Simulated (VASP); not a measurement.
# Fe (P6_3/mmc) in VASP: a series of runs, part 2 of 2

VASP 6.6.1.

## Step 3: Single point, PBE (volume scaled by 1.10, then relaxed in part)

INCAR

```
PREC = Accurate ; ENCUT = 520
EDIFF = 1E-6 ; ISMEAR = 0
SIGMA = 0.1 ; LREAL = False
LASPH = True ; NELM = 60
ALGO = Fast ; ISIF = 2
LWAVE = False ; LCHARG = False
GGA = PE ; NBANDS = 15
```

KPOINTS

```
Automatic mesh
0
Gamma
  21 21 12
```

POSCAR

```
Fe
1.0
    2.5424967806      0.0000000000      0.0000000000
   -1.2712483903      2.2018668011      0.0000000000
    0.0000000000      0.0000000000      4.0078478397
Fe
2
Direct
    0.3333333333      0.6666666667      0.2500000000
    0.6666666667      0.3333333333      0.7500000000
```

Potentials or basis: VASP PAW PBE potentials, release 64 (Fe).

Command:

```console
$ cat potpaw_PBE.64/Fe/POTCAR > POTCAR
$ mpirun -np 1 vasp_std > vasp.out
```

OUTCAR:

```text
PREC = Accurate
   ENCUT = 520
   EDIFF = 1E-6
   ISMEAR = 0
   LREAL = False
   LASPH = True
   NELM = 60
   ISIF = 2
   GGA = PE

 ion  position               nearest neighbor table
   1  0.333  0.667  0.250-   2 2.48   2 2.48   2 2.48   2 2.48   2 2.48   2 2.48
   2  0.667  0.333  0.750-   1 2.48   1 2.48   1 2.48   1 2.48   1 2.48   1 2.48

  LATTYP: Found a hexagonal cell.
 ALAT       =     2.5424967806
 C/A-ratio  =     1.5763433292

  Lattice vectors:

 A1 = (   2.5424967806,   0.0000000000,   0.0000000000)
 A2 = (  -1.2712483903,   2.2018668011,   0.0000000000)
 A3 = (   0.0000000000,   0.0000000000,   4.0078478397)

Analysis of symmetry for initial positions (statically):
=====================================================================
 Subroutine PRICEL returns:
 Original cell was already a primitive cell.

 Routine SETGRP: Setting up the symmetry group for a
 hexagonal supercell.

 Subroutine GETGRP returns: Found 24 space group operations
 (whereof 12 operations were pure point group operations)
 out of a pool of 24 trial point group operations.

The static configuration has the point symmetry D_3d.
 The point group associated with its full space group is D_6h.

Analysis of symmetry for dynamics (positions and initial velocities):
=====================================================================
 Subroutine PRICEL returns:
 Original cell was already a primitive cell.

 Routine SETGRP: Setting up the symmetry group for a
 hexagonal supercell.

 Subroutine GETGRP returns: Found 24 space group operations
 (whereof 12 operations were pure point group operations)
 out of a pool of 24 trial point group operations.

The dynamic configuration has the point symmetry D_3d.
 The point group associated with its full space group is D_6h.

 Subroutine INISYM returns: Found 24 space group operations
 (whereof 12 operations are pure point group operations),
 and found     1 'primitive' translations

----------------------------------------------------------------------------------------

                                     Primitive cell

  volume of cell :      22.4369

  direct lattice vectors                    reciprocal lattice vectors
     2.542496781  0.000000000  0.000000000     0.393314166  0.227080039  0.000000000
    -1.271248390  2.201866801  0.000000000     0.000000000  0.454160079  0.000000000
     0.000000000  0.000000000  4.007847840     0.000000000  0.000000000  0.249510470

  length of vectors
     2.542496781  2.542496781  4.007847840     0.454160079  0.454160079  0.249510470

  position of ions in fractional coordinates (direct lattice)
     0.333333333  0.666666667  0.250000000
     0.666666667  0.333333333  0.750000000

  ion indices of the primitive-cell ions
   primitive index   ion index
                 1           1
                 2           2

----------------------------------------------------------------------------------------

 KPOINTS: Automatic mesh

Automatic generation of k-mesh.
 Grid dimensions read from file:
 generate k-points for:   21   21   12

 Generating k-lattice:

  Cartesian coordinates                     Fractional coordinates (reciprocal lattice)
[... 43 lines left out ...]
   number of dos      NEDOS =    301   number of ions     NIONS =      2
   total plane-waves  NPLWV =  12000
   dimension x,y,z NGX =    20 NGY =   20 NGZ =   30
   dimension x,y,z NGXF=    40 NGYF=   40 NGZF=   60
   ions per type =               2
   NGX,Y,Z   is equivalent  to a cutoff of  13.08, 13.08, 12.44 a.u.
   NGXF,Y,Z  is equivalent  to a cutoff of  26.15, 26.15, 24.89 a.u.
 SYSTEM =  unknown system
   PREC   = accura    normal or accurate (medium, high low for compatibility)
   ISTART =      0    job   : 0-new  1-cont  2-samecut
   ICHARG =      2    charge: 1-file 2-atom 10-const
   ISPIN  =      1    spin polarized calculation?
   LNONCOLLINEAR =      F non collinear calculations
   LSORBIT =      F    spin-orbit coupling
   LASPH  =      T    aspherical Exc in radial PAW
   ENCUT  =  520.0 eV  38.22 Ry    6.18 a.u.   4.73  4.73  7.45*2*pi/ulx,y,z
   NELM   =     60;   NELMIN=  2; NELMDL= -5     # of ELM steps
   EDIFF  = 0.1E-05   stopping-criterion for ELM
   LREAL  =      F    real-space projection
   EDIFFG = 0.1E-04   stopping-criterion for IOM
   NSW    =      0    number of steps for IOM
   IBRION =     -1    ionic relax: 0-MD 1-quasi-New 2-CG
   NFREE  =      0    steps in history (QN), initial steepest desc. (CG)
   ISIF   =      2    stress and relaxation
   ISYM   =      2    0-nonsym 1-usesym 2-fastsym
   POTIM  = 0.5000    time-step for ionic-motion
   TEBEG  =    0.0;   TEEND  =   0.0 temperature during run
   PSTRESS=    0.0 pullay stress
   NELECT =      16.0000    total number of electrons
   NUPDOWN=      -1.0000    fix difference up-down
   EMIN   =  10.00;   EMAX   =-10.00  energy-range for DOS
   EFERMI =   0.00;   METHOD = LEGACY
   ISMEAR =     0;   SIGMA  =   0.10  broadening in eV -4-tet -1-fermi 0-gaus
   EFERMI_NEDOS =   21; number of points for ismear=-14 and -15
   IALGO  =     68    algorithm
   IMIX   =      4    mixing-type and parameters
     AMIX     =   0.40;   BMIX     =  1.00
     AMIX_MAG =   1.60;   BMIX_MAG =  1.00
  volume/ion in A,a.u.               =      11.22        75.71
  Fermi-wavevector in a.u.,A,eV,Ry     =   1.462606  2.763924 29.105793  2.139215
  Thomas-Fermi vector in A             =   2.578799
   LORBIT       =      0    0 simple, 1 ext, 2 COOP (PROOUT), +10 PAW based schemes
   GGA     = PE    functional components
   LHFCALC =     F    Hartree Fock is set to
   AEXX    =    0.0000 exact exchange contribution
   IVDW    =     0    specifies the selected vdW correction
   LEPSILON=     F    determine dielectric tensor
   LRPA    =     F    only Hartree local field effects (RPA)
 non-spin polarized calculation
 RMM-DIIS sequential band-by-band and
 Gauss-broadening in eV      SIGMA  =   0.10
  energy-cutoff  :      520.00
  volume of cell :       22.44
 maximum number of plane-waves:       638
 NGX is ok and might be reduce to    20
   NGX =  9   NGY =  9   NGZ = 15

 number of electron      16.0000005 magnetization

 Free energy of the ion-electron system (eV)
  ---------------------------------------------------
  ext. energy  EPLUGINS =         0.00000000
  ---------------------------------------------------
  free energy    TOTEN  =       -16.15283935 eV

  energy without entropy =      -16.13696690  energy(sigma->0) =      -16.14490312

 E-fermi :   5.8563     XC(G=0): -13.2382

 val. band max:        5.8543513997   @ k =   0.0952   0.0952   0.3333
 cond. band min:       5.8575162030   @ k =   0.2381   0.2381   0.0000
 fundamental gap:      0.0031648032
 Fermi energy:         5.8563140308

 k-point     1 :       0.0000    0.0000    0.0000
  band No.  band energies     occupation
      1      -2.4957      2.00000
      2       1.4842      2.00000
      3       4.4314      2.00000
      4       4.4314      2.00000
      5       4.5550      2.00000
      6       4.8339      2.00000
      7       4.8339      2.00000
      8       5.1122      2.00000
      9       5.1122      2.00000
     10       6.4285      0.00000
     11       6.4750      0.00000
     12       6.4750      0.00000
     13      13.7504      0.00000
     14      26.9482      0.00000
[... 401 lines left out ...]
      2       2.4189      2.00000
      3       3.3122      2.00000
      4       3.4318      2.00000
      5       4.4421      2.00000
      6       4.5172      2.00000
      7       4.9710      2.00000
      8       5.3314      2.00000
      9       5.5095      2.00000
     10       5.8701      0.84487
     11       6.6562      0.00000
     12      11.3270      0.00000
     13      14.0553      0.00000
     14      19.3298      0.00000
     15      21.6315      0.00000

 [... further k-points ...]

------------------------ aborting loop because EDIFF is reached ----------------------------------------

  FORCE on cell =-STRESS in cart. coord.  units (eV):
  Direction    XX          YY          ZZ          XY          YZ          ZX
  --------------------------------------------------------------------------------------
  -------------------------------------------------------------------------------------
  Total       -3.1235036     -3.1235036     -3.1468125      0.0000000      0.0000000      0.0000000
  in kB     -223.0436746   -223.0436746   -224.7081230      0.0000000      0.0000000      0.0000000
  external PRESSURE =    -223.5984907 kB  Pullay stress =       0.0000000 kB

 VOLUME and BASIS-vectors are now :
 -----------------------------------------------------------------------------
  energy-cutoff  :      520.00
  volume of cell :       22.44
      direct lattice vectors                 reciprocal lattice vectors
     2.542496781  0.000000000  0.000000000     0.393314166  0.227080039  0.000000000
    -1.271248390  2.201866801  0.000000000     0.000000000  0.454160079  0.000000000
     0.000000000  0.000000000  4.007847840     0.000000000  0.000000000  0.249510470

 POSITION                                       TOTAL-FORCE (eV/Angst)
 -----------------------------------------------------------------------------------
     -0.00000      1.46791      1.00196        -0.000000      0.000000      0.000000
      1.27125      0.73396      3.00589         0.000000     -0.000000      0.000000
 -----------------------------------------------------------------------------------
    total drift:                               -0.000000      0.000000     -0.000000

  FREE ENERGIE OF THE ION-ELECTRON SYSTEM (eV)
  ---------------------------------------------------
  free  energy   TOTEN  =       -16.1528393459 eV

  energy  without entropy=      -16.1369668995  energy(sigma->0) =      -16.14490312
```

stdout:

```text
POSCAR found type information on POSCAR Fe
 POSCAR found :  1 types and       2 ions
 scaLAPACK will be used
 LDA part: xc-table for (Slater+PW92), standard interpolation
 POSCAR, INCAR and KPOINTS ok, starting setup
 FFT: planning ... GRIDC
 FFT: planning ... GRID_SOFT
 FFT: planning ... GRID
 WAVECAR not read
 entering main loop
WARNING in EDDRMM: call to ZHEGV failed, returncode =   8  4     15
WARNING in EDDRMM: call to ZHEGV failed, returncode =   6  3     14
```

Run time: 69 s. Hardware: 1 thread of Intel Xeon 6975P-C (Granite Rapids), shared host; peak memory 0.21 GiB.

Results:

```yaml
Free_energy: -16.1528 eV
Pressure: -22.4 GPa
Band_gap_on_the_k_mesh: zero (band 8 reaches 6.63 eV, above the bottom of band 9 at 5.00 eV)
```

Caveat: the run has no spin polarisation. Spin polarisation is off, so any magnetic state and its effect on volume and gap are missing.

## Step 4: Relaxation of shape and atoms at fixed volume, PBE (volume scaled by 0.88)

INCAR

```
SYSTEM = Fe
PREC = Accurate
ENCUT = 600
EDIFF = 1E-7
ISMEAR = 0
SIGMA = 0.1
LREAL = .False.
LASPH = .True.
NELM = 80
ALGO = Fast
ISIF = 4
LWAVE = .False.
LCHARG = .False.
GGA = PE
IBRION = 2
NSW = 50
EDIFFG = -0.01
```

KPOINTS

```
Automatic mesh
0
Gamma
  21 21 12
  0 0 0
```

POSCAR

```
Fe
1.0
    2.3562147321      0.0000000000      0.0000000000
   -1.1781073660      2.0405418148      0.0000000000
    0.0000000000      0.0000000000      3.7332949356
Fe
2
Direct
    0.3333333333      0.6666666667      0.2500000000
    0.6666666667      0.3333333333      0.7500000000
```

Command:

```console
$ cat potpaw_PBE.64/Fe/POTCAR > POTCAR
$ mpirun -np 1 vasp_std > vasp.out
```

Wall time 54 s (1 thread of Intel Xeon 6975P-C (Granite Rapids), shared host); peak memory 0.2 GiB.

The run converged. Its results:

- Free energy: -15.9891 eV
- Pressure after relaxing: 48.5 GPa
- Band gap on the k mesh: zero (band 8 reaches 9.54 eV, above the bottom of band 9 at 7.28 eV)

Stress tensor (GPa, compression positive):
```
48.47  0.00  0.00
 0.00 48.47  0.00
 0.00  0.00 48.70
```

Final structure:
```
CELL_PARAMETERS angstrom
2.35621 0.00000 0.00000
-1.17811 2.04054 0.00000
0.00000 0.00000 3.73329
ATOMIC_POSITIONS crystal
Fe 0.33333 0.66667 0.25000
Fe 0.66667 0.33333 0.75000
```

Levels at points of the mesh, in eV from the Fermi level:
```tsv
k point	band 5	band 6	band 7	band 8	band 9	band 10	band 11	band 12
(0.00, 0.00, 0.00)	-1.85	-1.43	-1.43	-1.00	-1.00	0.59	0.85	0.85
(0.00, 0.00, 0.50)	-2.13	-2.13	-2.13	-2.13	0.39	0.39	0.39	0.39
```

Caveat: the relaxation stopped at its first step, so nothing moved; the run has no spin polarisation.

## Step 5: Overview

| task | cell | cutoff (eV) | gap on the mesh (eV) | pressure (GPa) |
| --- | --- | --- | --- | --- |
| single point | a = 2.510, b = 2.510, c = 3.963 Å, angles 90.0, 90.0, 120.0°, 2 atoms | 520 | none | -15.2 |
| single point | a = 2.542, b = 2.542, c = 4.008 Å, angles 90.0, 90.0, 120.0°, 2 atoms | 520 | none | -22.4 |
| relaxation of shape and atoms at fixed volume | relaxed from a = 2.356, b = 2.356, c = 3.733 Å, angles 90.0, 90.0, 120.0°, 2 atoms | 600 | none | 48.5 |

Alike in all rows: level PBE; potentials or basis VASP PAW PBE potentials, release 64 (Fe); no spin polarisation; k mesh 21 × 21 × 12; smearing gaussian 0.1 eV.

Caveats: the run has no spin polarisation; the relaxation stopped at its first step, so nothing moved (some runs).

Total energies depend on the potentials used, so only differences within one code and one set of settings carry meaning.
